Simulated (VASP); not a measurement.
# Cd: relaxation of cell and atoms with PBEsol

Crystal: Cd.

```xyz
2
Lattice="3.1300 0.0000 0.0000 -1.5650 2.7107 0.0000 0.0000 0.0000 5.1113" Properties=species:S:1:pos:R:3 pbc="T T T"
Cd    0.0000    1.8071    1.2778
Cd    1.5650    0.9036    3.8335
```

```yaml
Program: VASP 6.6.1
Task: relaxation of cell and atoms
Functional: PBEsol
Potentials_or_basis: VASP PAW PBE potentials, release 64 (Cd)
Cutoff: 500 eV
k_mesh: 9 × 9 × 5
Occupations: methfessel-paxton, width 0.05 eV
Spin: no spin polarisation
Dipole_correction: no
Further_INCAR_settings: ALGO = Normal; EDIFF = 1e-07; IBRION = 2; EDIFFG = -0.01; NSW = 60; ISIF = 3
```

```
Relaxed volume                        : 20.75 Å³/atom
Relaxed cell                          : a = 3.049 Å, b = 3.049 Å, c = 5.154 Å, α = 90.00°, β = 90.00°, γ = 120.00°
Space group after relaxing (to 0.1 Å) : P6_3/mmc (No. 194)
Energy gained by relaxing             : 7.6 meV/atom
Ionic steps                           : 8
Pressure after relaxing               : 0.0 GPa
Band gap on the k mesh                : zero (bands 12 and 13 overlap by 2.66 eV)
```

Stress tensor (GPa, compression positive):
```
-0.03  0.00  0.00
 0.00 -0.03  0.00
 0.00  0.00  0.06
```

The path:
```
step  energy change (eV)  largest force (eV/Å)  pressure (GPa)  volume (Å³)
   1              0.0000                0.0000           -1.78        43.37
   2             -0.0123                0.0000           -0.16        41.87
   3             -0.0126                0.0000            0.02        41.64
   4             -0.0129                0.0000            0.46        41.17
   5             -0.0129                0.0000            0.24        41.36
   6             -0.0129                0.0000            0.30        41.31
   7             -0.0147                0.0000            0.06        41.42
   8             -0.0151                0.0000            0.00        41.50
```

Final structure:
```yaml
crystal:
  lattice:
    - [3.04922, 0.00000, 0.00000]
    - [-1.52461, 2.64070, 0.00000]
    - [0.00000, 0.00000, 5.15380]
  atoms:
    - { symbol: Cd, position: [0.33333, 0.66667, 0.25000] }
    - { symbol: Cd, position: [0.66667, 0.33333, 0.75000] }
```

Levels at points of the mesh, in eV from the Fermi level:
```
           k point  band 9  band 10  band 11  band 12  band 13  band 14  band 15  band 16
(0.00, 0.00, 0.00)   -8.95    -8.49    -8.49    -2.86    -1.81    13.36    13.36    13.55
```

Wall time 2.6 min on 1 thread of AMD EPYC (Zen 3), on a shared host, peak memory 0.14 GiB.

Caveat: the PAW data sets were made with another functional, which shifts forces and pressure a little.
